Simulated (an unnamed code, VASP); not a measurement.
Two plane-wave programs on Si4PI

```
Si P I
1.0
     0.00000    3.80208    3.80208
     3.80208    0.00000    3.80208
     3.80208    3.80208    0.00000
Si P I
4 1 1
Direct
  0.12658 0.62027 0.12658
  0.12658 0.12658 0.12658
  0.62027 0.12658 0.12658
  0.12658 0.12658 0.62027
  0.50000 0.50000 0.50000
  0.75000 0.75000 0.75000
```

Alike in both runs: functional PBE; k mesh 8 × 8 × 8; occupations gaussian, width 0.1 eV; no spin polarisation.

The unnamed code relaxed the structure, and its values are those at the end. VASP's run is a single point on that final structure, the one shown.

|  | VASP | unnamed code |
| --- | --- | --- |
| version | VASP 6.6.1 | unnamed code |
| potentials or method | VASP PAW PBE potentials, release 64 (Si, P, I) | scalar-relativistic, plane waves, PAW |
| plane-wave cutoff (eV) | 520 | 420 |
| valence electrons in the cell | 28 | 38 |

```csv
,VASP,unnamed code,unnamed code less VASP
gap on the k mesh at the Fermi level (eV),none,none,-
pressure (GPa),0.0,0.0,+0.04
```

A gap of «none» marks a metal or a gap that the smearing closes. VASP's potentials hold 28 valence electrons a cell and the unnamed code's 38, so a difference there can come from the potentials and not from the codes.

Spin-orbit coupling is off throughout.

Cost of the runs:

- unnamed code: 67 s of wall time on 1 thread of an Arm Neoverse N1, started by `dft run input.yaml --threads 1 --pin off --max-ram 2560MiB --backend cpu --events-out ev --progress --plain --runs-dir out`.

Each run was timed once on a host shared with other jobs, which can slow it. The unnamed code's time covers its whole relaxation, of 4 steps. The unnamed code was a development build. These times show the scale of the cost.
